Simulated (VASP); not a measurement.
Write the native input for VASP 6.6.1 that does the following.

```
Task                               : single point
Functional                         : HSE06
Potentials or basis                : VASP PAW PBE potentials, release 64 (Ru_pv, F, Br)
Cutoff                             : 520 eV
k mesh                             : 6 × 6 × 1
Occupations                        : gaussian, width 0.01 eV
Spin                               : no spin polarisation
Dipole correction                  : yes
Grid for exact exchange (PRECFOCK) : Normal
Further INCAR settings             : ALGO = Normal; EDIFF = 1e-06; NBANDS = 21
Share of exact exchange            : 0.25
Screening parameter                : 0.2079 1/Å
```

The system is RuBrF, a slab with vacuum.

```xyz
3
Lattice="3.5455 0.0000 0.0000 -1.7728 3.0705 0.0000 0.0000 0.0000 29.3088" Properties=species:S:1:pos:R:3 pbc="T T T"
Ru    0.0000    0.0000    9.0882
F     0.0000    2.0470   10.0721
Br    1.7728    1.0235    7.8397
```

One way to write it, as run:

POSCAR

```
RuBrF
1.0
    3.5455365902      0.0000000000      0.0000000000
   -1.7727682951      3.0705247572      0.0000000000
    0.0000000000      0.0000000000     29.3088474904
Ru F Br
1 1 1
Direct
    0.0000000000      0.0000000000      0.3100824684
    0.3333333333      0.6666666667      0.3436555290
    0.6666666667      0.3333333333      0.2674855345
```

INCAR.step1

```
PREC = Accurate
ENCUT = 520
EDIFF = 1E-5
ISMEAR = 0
SIGMA = 0.01
LREAL = False
LASPH = True
NELM = 60
ALGO = Normal
ISIF = 2
LWAVE = True
LCHARG = False
LDIPOL = True
IDIPOL = 3
DIPOL = 0.5 0.5 0.307
NBANDS = 21
GGA = PE
```

INCAR.step2

```
PREC = Accurate
ENCUT = 520
EDIFF = 1E-6
ISMEAR = 0
SIGMA = 0.01
LREAL = False
LASPH = True
NELM = 60
ALGO = Normal
ISIF = 2
LWAVE = False
LCHARG = False
LDIPOL = True
IDIPOL = 3
DIPOL = 0.5 0.5 0.307
GGA = PE
LHFCALC = True
HFSCREEN = 0.2079
PRECFOCK = Normal
NBANDS = 21
ISTART = 1
```

KPOINTS

```
regular mesh
0
Gamma
  6 6 1
```

Potentials or basis: VASP PAW PBE potentials, release 64 (Ru_pv, F, Br).

Command:

```sh
$ cat potpaw_PBE.64/Ru_pv/POTCAR potpaw_PBE.64/F/POTCAR potpaw_PBE.64/Br/POTCAR > POTCAR
$ cp INCAR.step1 INCAR
$ mpirun -np 1 vasp_std > vasp.out
$ cp INCAR.step2 INCAR
$ mpirun -np 1 vasp_std > vasp.out
```

It gave:

```yaml
Largest_force: 0.495 eV/Å
Band_gap_on_the_k_mesh: 2.82 eV (least direct gap 2.95 eV)
```

Caveat: the PAW data sets were made with another functional, which shifts forces and pressure a little.

Wall time 25 min on 1 thread of Intel(R) Xeon(R) Platinum 8375C CPU @ 2.90GHz (Ice Lake), on a shared host, peak memory 0.6 GiB.
